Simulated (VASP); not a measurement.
Wanted: the native input for a VASP 6.6.1 run.

```yaml
Task: relaxation of cell and atoms
Functional: revPBE
Potentials_or_basis: VASP PAW PBE potentials, release 64 (Cu)
Cutoff: 600 eV
k_mesh: 6 × 6 × 6
Occupations: fermi-dirac, width 0.1 eV
Spin: no spin polarisation
Dipole_correction: no
Further_INCAR_settings: ALGO = Normal; EDIFF = 1e-06; IBRION = 2; EDIFFG = -0.01; NSW = 80; ISIF = 3
```

The structure of Cu lies in POSCAR:

```
Cu
1.0
    4.5545641985      0.0000000000      0.0000000000
    0.0000000000      4.5545641985      0.0000000000
    0.0000000000      0.0000000000      4.5545641985
Cu
8
Direct
    0.0000000000      0.0000000000      0.0000000000
    0.5000000000      0.5000000000      0.5000000000
    0.2500000000      0.0000000000      0.5000000000
    0.7500000000      0.0000000000      0.5000000000
    0.5000000000      0.2500000000      0.0000000000
    0.5000000000      0.7500000000      0.0000000000
    0.0000000000      0.5000000000      0.2500000000
    0.0000000000      0.5000000000      0.7500000000
```

One way to write it, as run:

INCAR

```
SYSTEM = Cu
PREC = Accurate ; ENCUT = 600
EDIFF = 1E-6 ; ISMEAR = -1
SIGMA = 0.1 ; LREAL = .FALSE.
LASPH = .TRUE. ; NELM = 80
ALGO = Normal ; ISIF = 3
LWAVE = .FALSE. ; LCHARG = .FALSE.
GGA = RE ; IBRION = 2
NSW = 80 ; EDIFFG = -0.01
```

KPOINTS

```
regular mesh
0
G
  6 6 6
  0 0 0
```

Potentials or basis: VASP PAW PBE potentials, release 64 (Cu).

Run with:

```bash
$ cat potpaw_PBE.64/Cu/POTCAR > POTCAR
$ mpirun -np 1 vasp_std > vasp.out
```

It gave:

```
Relaxed volume                        : 12.67 Å³/atom
Relaxed cell                          : a = 4.663 Å, b = 4.663 Å, c = 4.663 Å, α = 90.00°, β = 90.00°, γ = 90.00°
Space group after relaxing (to 0.1 Å) : Pm-3n (No. 223)
Energy gained by relaxing             : 24.9 meV/atom
Ionic steps                           : 6
Pressure after relaxing               : 0.0 GPa
Band gap on the k mesh                : zero (bands 44 and 45 overlap by 1.77 eV)
```

Caveat: the PAW data sets were made with another functional, which shifts forces and pressure a little.

Run time: 5.6 min on 1 thread of Intel(R) Xeon(R) Platinum 8488C (Sapphire Rapids), with other jobs on the host, peak memory 0.25 GiB.
